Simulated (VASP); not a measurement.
Crystal: HfO2.

```xyz
3
Lattice="0.0000 2.5575 2.5575 2.5575 0.0000 2.5575 2.5575 2.5575 0.0000" Properties=species:S:1:pos:R:3 pbc="T T T"
Hf    0.0000    0.0000    0.0000
O     3.8363    3.8363    3.8363
O     1.2788    1.2788    1.2788
```

Program: VASP 6.6.1. Alike in all runs: task single point; potentials or basis VASP PAW PBE potentials, release 64 (Hf_pv, O); cell as given.

Q: Order these runs on this cell by their pressure, lowest first.
A. level PBEsol+D4+U; spin non-collinear, zero start, SOC; U Hf d U = 7.0 eV; k mesh 7 × 7 × 7, shifted; cutoff (eV) 700; smearing methfessel-paxton 0.15 eV
B. level PBEsol-based global hybrid with 25 % exact exchange; spin off; k mesh 5 × 5 × 5; cutoff (eV) 520; smearing fermi-dirac 0.05 eV; grid for exact exchange (PRECFOCK) Normal; share of exact exchange 0.25
C. level PBE0; spin off; k mesh 5 × 5 × 5; cutoff (eV) 520; smearing fermi-dirac 0.05 eV; grid for exact exchange (PRECFOCK) Normal; share of exact exchange 0.25
D. level PBE-based screened hybrid with 25 % exact exchange; spin off; k mesh 5 × 5 × 5; cutoff (eV) 520; smearing fermi-dirac 0.05 eV; grid for exact exchange (PRECFOCK) Normal; share of exact exchange 0.25; screening parameter 0.6 1/Å

A: B (-18.7 GPa), C (-13.3 GPa), D (-11.6 GPa), A (3.8 GPa).

Caveats: some runs use coarse meshes; the PAW data sets were made with another functional, which shifts forces and pressure a little; the cell stands under pressure (at least some runs).

Run times: 4 timed runs behind this (inputs of 3 atoms) took 2.3 to 35 min of wall time each, on 1 to 8 MPI ranks of various AMD EPYC and Intel Xeon processors. For example: PBEsol+D4+U single point with spin-orbit coupling, 2.3 min on 8 MPI ranks; PBE0 single point, 11 min on one MPI rank. Launch command of the longest: `mpirun -np 1 vasp_std > vasp.out`. This isn't a like-for-like benchmark. The hosts were shared with other jobs, which can slow a run.
